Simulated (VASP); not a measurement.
# GaP (R3m) in VASP: G0W0 quasiparticle levels with PBE

Aim: the G0W0 quasiparticle levels of GaP with PBE.

Program: VASP 6.6.1. These are calculated values, not measurements. Logs are shortened: lines on timing, memory, paths and dates and some standing lists are left out, and cuts for length are marked.

**1. The cell of the first run**

It takes space group R3m (No. 160, trigonal). Conventional cell: a = 3.854 Å, b = 3.854 Å, c = 9.630 Å, α = 90.00°, β = 90.00°, γ = 120.00°. Within 3.1 Å of Ga (site symmetry 3m) lie 4 P at 2.37 to 2.39 Å. Within 3.1 Å of P (site symmetry 3m) lie 4 Ga at 2.37 to 2.39 Å.

**2. G0W0 quasiparticle levels, PBE**

The input, POSCAR:

```
GaP
1.0
    0.0363386573      2.7617379519      2.7617379519
    2.7617379519      0.0363386573      2.7617379519
    2.7617379519      2.7617379519      0.0363386573
Ga P
1 1
Direct
    0.0007838506      0.0007838506      0.0007838506
    0.2492161494      0.2492161494      0.2492161494
```

The input, INCAR.step1:

```
  PREC = Accurate
  ENCUT = 500
  EDIFF = 1E-8
  ISMEAR = 0
  SIGMA = 0.01
  LREAL = False
  LASPH = True
  NELM = 60
  ALGO = Normal
  LWAVE = True
  LCHARG = False
  GGA = PE
```

The input, INCAR.step2:

```
  PREC = Accurate
  ENCUT = 500
  EDIFF = 1E-8
  ISMEAR = 0
  SIGMA = 0.01
  LREAL = False
  LASPH = True
  NELM = 1
  ALGO = Exact
  LWAVE = True
  LCHARG = False
  GGA = PE
  NBANDS = 181
  LOPTICS = True
  ISTART = 1
```

The input, INCAR.step3:

```
  PREC = Accurate
  ENCUT = 500
  EDIFF = 1E-8
  ISMEAR = 0
  SIGMA = 0.01
  LREAL = False
  LASPH = True
  ALGO = EVGW0
  LWAVE = False
  LCHARG = False
  GGA = PE
  NELMGW = 1
  NBANDS = 181
  ENCUTGW = 150.0
  NOMEGA = 96
  PRECFOCK = Fast
  ISTART = 1
  NBANDSGW = 17
  OMEGAMAX = 20
```

The input, KPOINTS:

```
regular mesh
0
Gamma
  4 4 4
```

Potentials or basis: VASP PAW PBE potentials, release 64 (Ga_d_GW, P_GW).

The run is started by

```sh
cat potpaw_PBE.64/Ga_d_GW/POTCAR potpaw_PBE.64/P_GW/POTCAR > POTCAR
cp INCAR.step1 INCAR
mpirun -np 1 vasp_std > vasp.out
cp INCAR.step2 INCAR
mpirun -np 1 vasp_std > vasp.out
cp INCAR.step3 INCAR
mpirun -np 1 vasp_std > vasp.out
```

OUTCAR:

```text
PREC = Accurate
   ENCUT = 500
   EDIFF = 1E-8
   ISMEAR = 0
   LREAL = False
   LASPH = True
   GGA = PE
   NELMGW = 1
   ENCUTGW = 150.0
   PRECFOCK = Fast
   ISTART = 1

 ion  position               nearest neighbor table
   1  0.001  0.001  0.001-   2 2.37   2 2.37   2 2.37   2 2.39
   2  0.249  0.249  0.249-   1 2.37   1 2.37   1 2.37   1 2.39

  LATTYP: Found a trigonal (rhomboedric) cell.
 ALAT       =     3.9058563117
 COS(alpha) =     0.5131134770

  Lattice vectors:

 A1 = (   0.0363386573,   2.7617379519,   2.7617379519)
 A2 = (   2.7617379519,   0.0363386573,   2.7617379519)
 A3 = (   2.7617379519,   2.7617379519,   0.0363386573)

Analysis of symmetry for initial positions (statically):
=====================================================================
 Subroutine PRICEL returns:
 Original cell was already a primitive cell.

 Routine SETGRP: Setting up the symmetry group for a
 trigonal (rhombohedral) supercell.

 Subroutine GETGRP returns: Found  6 space group operations
 (whereof  6 operations were pure point group operations)
 out of a pool of 12 trial point group operations.

The static configuration has the point symmetry C_3v.

Analysis of symmetry for dynamics (positions and initial velocities):
=====================================================================
 Subroutine PRICEL returns:
 Original cell was already a primitive cell.

 Routine SETGRP: Setting up the symmetry group for a
 trigonal (rhombohedral) supercell.

 Subroutine GETGRP returns: Found  6 space group operations
 (whereof  6 operations were pure point group operations)
 out of a pool of 12 trial point group operations.

The dynamic configuration has the point symmetry C_3v.

 Subroutine INISYM returns: Found  6 space group operations
 (whereof  6 operations are pure point group operations),
 and found     1 'primitive' translations

----------------------------------------------------------------------------------------

                                     Primitive cell

  volume of cell :      41.2972

  direct lattice vectors                    reciprocal lattice vectors
     0.036338657  2.761737952  2.761737952    -0.184658437  0.182260275  0.182260275
     2.761737952  0.036338657  2.761737952     0.182260275 -0.184658437  0.182260275
     2.761737952  2.761737952  0.036338657     0.182260275  0.182260275 -0.184658437

  length of vectors
     3.905856312  3.905856312  3.905856312     0.317074683  0.317074683  0.317074683

  position of ions in fractional coordinates (direct lattice)
     0.000783851  0.000783851  0.000783851
     0.249216149  0.249216149  0.249216149

  ion indices of the primitive-cell ions
   primitive index   ion index
                 1           1
                 2           2

----------------------------------------------------------------------------------------

 KPOINTS: regular mesh

Automatic generation of k-mesh.
 Grid dimensions read from file:
 generate k-points for:    4    4    4

 Generating k-lattice:

  Cartesian coordinates                     Fractional coordinates (reciprocal lattice)
    -0.046164609  0.045565069  0.045565069     0.250000000 -0.000000000 -0.000000000
     0.045565069 -0.046164609  0.045565069    -0.000000000  0.250000000 -0.000000000
     0.045565069  0.045565069 -0.046164609    -0.000000000 -0.000000000  0.250000000

  Length of vectors
     0.079268671  0.079268671  0.079268671

  Shift w.r.t. Gamma in fractional coordinates (k-lattice)
     0.000000000  0.000000000  0.000000000

 Subroutine IBZKPT returns following result:
 ===========================================

 Found     13 irreducible k-points:

 Following reciprocal coordinates:
            Coordinates               Weight
  0.000000  0.000000  0.000000      1.000000
  0.250000  0.000000 -0.000000      6.000000
  0.500000  0.000000 -0.000000      3.000000
  0.250000  0.250000 -0.000000      6.000000
  0.500000  0.250000 -0.000000     12.000000
 -0.250000  0.250000  0.000000      6.000000
  0.500000  0.500000 -0.000000      3.000000
  0.250000  0.250000  0.250000      2.000000
  0.500000  0.250000  0.250000      6.000000
 -0.250000  0.250000  0.250000      6.000000
  0.500000  0.500000  0.250000      6.000000
 -0.250000  0.500000  0.250000      6.000000
  0.500000  0.500000  0.500000      1.000000
   k-points           NKPTS =     13   k-points in BZ     NKDIM =     64   number of bands    NBANDS=    181
   number of dos      NEDOS =    301   number of ions     NIONS =      2
   total plane-waves  NPLWV =  21952
   dimension x,y,z NGX =    28 NGY =   28 NGZ =   28
   dimension x,y,z NGXF=    56 NGYF=   56 NGZF=   56
   ions per type =               1   1
   NGX,Y,Z   is equivalent  to a cutoff of  11.92, 11.92, 11.92 a.u.
   NGXF,Y,Z  is equivalent  to a cutoff of  23.84, 23.84, 23.84 a.u.
 SYSTEM =  unknown system
   PREC   = accura    normal or accurate (medium, high low for compatibility)
   ISTART =      1    job   : 0-new  1-cont  2-samecut
   ICHARG =      0    charge: 1-file 2-atom 10-const
   ISPIN  =      1    spin polarized calculation?
   LNONCOLLINEAR =      F non collinear calculations
   LSORBIT =      F    spin-orbit coupling
   LASPH  =      T    aspherical Exc in radial PAW
   ENCUT  =  500.0 eV  36.75 Ry    6.06 a.u.   7.12  7.12  7.12*2*pi/ulx,y,z
   NELM   =     60;   NELMIN=  2; NELMDL=  0     # of ELM steps
   EDIFF  = 0.1E-07   stopping-criterion for ELM
   LREAL  =      F    real-space projection
   EDIFFG = 0.1E-06   stopping-criterion for IOM
   NSW    =      0    number of steps for IOM
   IBRION =     -1    ionic relax: 0-MD 1-quasi-New 2-CG
   NFREE  =      0    steps in history (QN), initial steepest desc. (CG)
   ISIF   =      0    stress and relaxation
   ISYM   =      3    0-nonsym 1-usesym 2-fastsym
   POTIM  = 0.5000    time-step for ionic-motion
   TEBEG  =    0.0;   TEEND  =   0.0 temperature during run
   PSTRESS=    0.0 pullay stress
   NELECT =      18.0000    total number of electrons
   NUPDOWN=      -1.0000    fix difference up-down
   EMIN   =  10.00;   EMAX   =-10.00  energy-range for DOS
   EFERMI =   0.00;   METHOD = LEGACY
   ISMEAR =     0;   SIGMA  =   0.01  broadening in eV -4-tet -1-fermi 0-gaus
   EFERMI_NEDOS =   21; number of points for ismear=-14 and -15
   IALGO  =     38    algorithm
   IMIX   =      4    mixing-type and parameters
     AMIX     =   0.40;   BMIX     =  1.00
     AMIX_MAG =   1.60;   BMIX_MAG =  1.00
  volume/ion in A,a.u.               =      20.65       139.34
  Fermi-wavevector in a.u.,A,eV,Ry     =   1.241249  2.345620 20.962473  1.540698
  Thomas-Fermi vector in A             =   2.375655
   LORBIT       =      0    0 simple, 1 ext, 2 COOP (PROOUT), +10 PAW based schemes
   GGA     = PE    functional components
   LHFCALC =     T    Hartree Fock is set to
   PRECFOCK=fast      Normal, Fast or Accurate (Low or Medium for compatibility)
   ENCUT4O =  -1.0   cutoff for four orbital integrals eV
   NKREDX  =     1    reduce k-point grid by
   NKREDY  =     1    reduce k-point grid by
   NKREDZ  =     1    reduce k-point grid by
   AEXX    =    1.0000 exact exchange contribution
   HFSCREEN=    0.0000 screening length (either q_TF or 0.3 A-1)
   HFSCREENC=   0.0000 screening length for correlation (either q_TF or 0.3 A-1)
   ENCUTFOCK=  -1.0 apply spherical cutoff to Coloumb kernel
   IVDW    =     0    specifies the selected vdW correction
   LEPSILON=     F    determine dielectric tensor
   LRPA    =     F    only Hartree local field effects (RPA)
   LRPAFORCE           =     F    calculate RPA forces
   ENCUTGW             = 150.0    cutoff for response function in eV
   ENCUTGWSOFT         = 120.0    soft cutoff for Coulomb kernel in GW response function in eV
   ENCUTLF             =  -1.0    cutoff for local field effects
   NELMGW              =     1    number of iterations in solving QP/BSE equation
   NELMHF              =     1    number of iterations in the inner HF iteration
   NKREDLFX            =     1    NKREDLFY  =   1   NKREDLFZ  =   1
 non-spin polarized calculation
 Gauss-broadening in eV      SIGMA  =   0.01
  energy-cutoff  :      500.00
  volume of cell :       41.30
 maximum number of plane-waves:      1064
  NGX = 16; NGY = 16; NGZ = 16
   NGX = 15   NGY = 15   NGZ = 15
 maximum number of plane-waves:       182

 QP shifts <psi_nk| G(iteration)W_0 |psi_nk>: iteration 1
 for sc-GW calculations column KS-energies equals QP-energies in previous step
 and V_xc(KS)=  KS-energies - (<T + V_ion + V_H > + <T+V_H+V_ion>^1  + <V_x>^1)

 k-point   1 :       0.0000    0.0000    0.0000
  band No.  KS-energies  QP-energies   sigma(KS)   V_xc(KS)     V^pw_x(r,r')   Z            occupation Imag(sigma)

      1     -10.3530     -12.6881     -25.1112     -21.6897     -35.0181       0.6825       2.0000       0.1725
      2     -10.3530     -12.6881     -25.1112     -21.6897     -35.0181       0.6825       2.0000       0.1725
      3     -10.3530     -12.6881     -25.1112     -21.6897     -35.0181       0.6825       2.0000       0.1725
      4     -10.2608     -12.6259     -25.2644     -21.8058     -35.1430       0.6838       2.0000       0.1414
      5     -10.2608     -12.6259     -25.2644     -21.8058     -35.1430       0.6838       2.0000       0.1414
      6      -8.1420      -8.6403     -12.1089     -11.3302     -18.5967       0.6399       2.0000       0.9469
[... 9 lines left out ...]
     16      13.8906      14.0767     -10.4914     -10.7422      -4.9422       0.7422       0.0000      -0.2475
     17      16.5348      16.3042      -8.4428      -8.1330      -2.3976       0.7442       0.0000      -0.5024

 k-point   2 :       0.2500    0.0000   -0.0000
  band No.  KS-energies  QP-energies   sigma(KS)   V_xc(KS)     V^pw_x(r,r')   Z            occupation Imag(sigma)

      1     -10.3934     -12.6805     -24.8498     -21.4880     -34.7207       0.6803       2.0000       0.1901
      2     -10.3388     -12.6773     -25.1402     -21.7157     -35.0498       0.6829       2.0000       0.1705
      3     -10.3388     -12.6773     -25.1402     -21.7157     -35.0498       0.6829       2.0000       0.1705
      4     -10.2597     -12.6299     -25.2648     -21.8077     -35.1475       0.6856       2.0000       0.1412
      5     -10.2597     -12.6299     -25.2648     -21.8077     -35.1475       0.6856       2.0000       0.1412
      6      -7.3777      -7.9157     -12.4876     -11.6848     -18.7677       0.6701       2.0000       0.9025
[... 9 lines left out ...]
     16      14.0447      13.8400      -8.0844      -7.8124      -2.4359       0.7527       0.0000      -0.3148
     17      17.2466      17.1744      -9.1139      -9.0168      -2.9066       0.7434       0.0000      -0.5378

 k-point   3 :       0.5000    0.0000   -0.0000
  band No.  KS-energies  QP-energies   sigma(KS)   V_xc(KS)     V^pw_x(r,r')   Z            occupation Imag(sigma)

      1     -10.4288     -12.6870     -24.6755     -21.3541     -34.5237       0.6799       2.0000       0.2040
      2     -10.3296     -12.6702     -25.1542     -21.7273     -35.0612       0.6830       2.0000       0.1694
      3     -10.3296     -12.6702     -25.1542     -21.7273     -35.0612       0.6830       2.0000       0.1694
      4     -10.2551     -12.6262     -25.2765     -21.8232     -35.1688       0.6866       2.0000       0.1428
      5     -10.2524     -12.6265     -25.2844     -21.8274     -35.1775       0.6868       2.0000       0.1426
      6      -6.1077      -6.6693     -13.1990     -12.3896     -19.1197       0.6939       2.0000       0.7646
[... 9 lines left out ...]
     16      15.9300      16.1082     -10.6669     -10.9062      -4.3290       0.7449       0.0000      -0.4925
     17      17.4947      17.4725     -10.3200     -10.2904      -3.8819       0.7478       0.0000      -0.6386

 k-point   4 :       0.2500    0.2500   -0.0000
  band No.  KS-energies  QP-energies   sigma(KS)   V_xc(KS)     V^pw_x(r,r')   Z            occupation Imag(sigma)

      1     -10.4140     -12.6935     -24.8014     -21.4514     -34.6693       0.6805       2.0000       0.1934
      2     -10.3233     -12.6704     -25.1791     -21.7490     -35.0949       0.6842       2.0000       0.1695
      3     -10.3233     -12.6704     -25.1791     -21.7490     -35.0949       0.6842       2.0000       0.1695
      4     -10.2757     -12.6277     -25.2122     -21.7616     -35.0839       0.6816       2.0000       0.1436
      5     -10.2506     -12.6269     -25.2826     -21.8251     -35.1706       0.6873       2.0000       0.1406
      6      -7.1308      -7.6640     -12.5366     -11.7390     -18.7312       0.6686       2.0000       0.8753
[... 142 lines left out ...]
      2     -10.3161     -12.6673     -25.1818     -21.7509     -35.0927       0.6853       2.0000       0.1662
      3     -10.3109     -12.6686     -25.2092     -21.7748     -35.1297       0.6865       2.0000       0.1691
      4     -10.2748     -12.6263     -25.2145     -21.7683     -35.0917       0.6823       2.0000       0.1436
      5     -10.2499     -12.6231     -25.2805     -21.8279     -35.1721       0.6874       2.0000       0.1403
      6      -5.8725      -6.4203     -13.1540     -12.3592     -18.9733       0.6892       2.0000       0.7275
[... 9 lines left out ...]
     16      17.0962      17.2838     -10.9923     -11.2469      -4.2782       0.7366       0.0000      -0.6458
     17      17.9124      17.7906      -8.7134      -8.5500      -2.5704       0.7452       0.0000      -0.5417

 k-point  12 :      -0.2500    0.5000    0.2500
  band No.  KS-energies  QP-energies   sigma(KS)   V_xc(KS)     V^pw_x(r,r')   Z            occupation Imag(sigma)

      1     -10.4428     -12.6836     -24.6601     -21.3528     -34.5197       0.6775       2.0000       0.2064
      2     -10.3174     -12.6741     -25.1966     -21.7612     -35.1103       0.6860       2.0000       0.1661
      3     -10.2973     -12.6505     -25.2132     -21.7806     -35.1295       0.6855       2.0000       0.1648
      4     -10.2747     -12.6329     -25.2304     -21.7802     -35.1126       0.6835       2.0000       0.1444
      5     -10.2527     -12.6202     -25.2691     -21.8160     -35.1579       0.6856       2.0000       0.1401
      6      -5.1744      -5.7043     -13.5572     -12.7857     -19.2257       0.6868       2.0000       0.6452
[... 9 lines left out ...]
     16      17.7143      17.9130     -10.7653     -11.0352      -3.9949       0.7364       0.0000      -0.6422
     17      17.9374      17.9501     -10.2331     -10.2501      -3.7304       0.7485       0.0000      -0.6410

 k-point  13 :       0.5000    0.5000    0.5000
  band No.  KS-energies  QP-energies   sigma(KS)   V_xc(KS)     V^pw_x(r,r')   Z            occupation Imag(sigma)

      1     -10.4206     -12.6759     -24.6829     -21.3650     -34.5295       0.6797       2.0000       0.2014
      2     -10.3314     -12.6731     -25.1558     -21.7273     -35.0651       0.6830       2.0000       0.1705
      3     -10.3314     -12.6731     -25.1558     -21.7273     -35.0651       0.6830       2.0000       0.1705
      4     -10.2550     -12.6242     -25.2728     -21.8228     -35.1638       0.6867       2.0000       0.1424
      5     -10.2550     -12.6242     -25.2728     -21.8228     -35.1638       0.6867       2.0000       0.1424
      6      -6.2246      -6.7857     -13.1794     -12.3611     -19.1234       0.6856       2.0000       0.7748
[... 9 lines left out ...]
     16      15.6767      15.8473     -10.6127     -10.8400      -4.3249       0.7506       0.0000      -0.4828
     17      17.5590      17.7190     -10.6413     -10.8571      -3.9242       0.7408       0.0000      -0.6733
```

Wall time 4.5 min (1 thread of Intel Xeon Platinum 8488C (Sapphire Rapids), shared host); peak memory 0.48 GiB.

Results:

| Item | Value |
| --- | --- |
| Quasiparticle gap | 2.08 eV |
| Least direct quasiparticle gap | 2.45 eV |
| Band gap of the starting levels on the mesh | 1.48 eV |
| Least direct gap of the starting levels on the mesh | 1.58 eV |

Caveat: the k points lie up to 0.50 Å⁻¹ apart; bands, screening cutoff and mesh are small and nothing is extrapolated, so the quasiparticle values aren't converged.
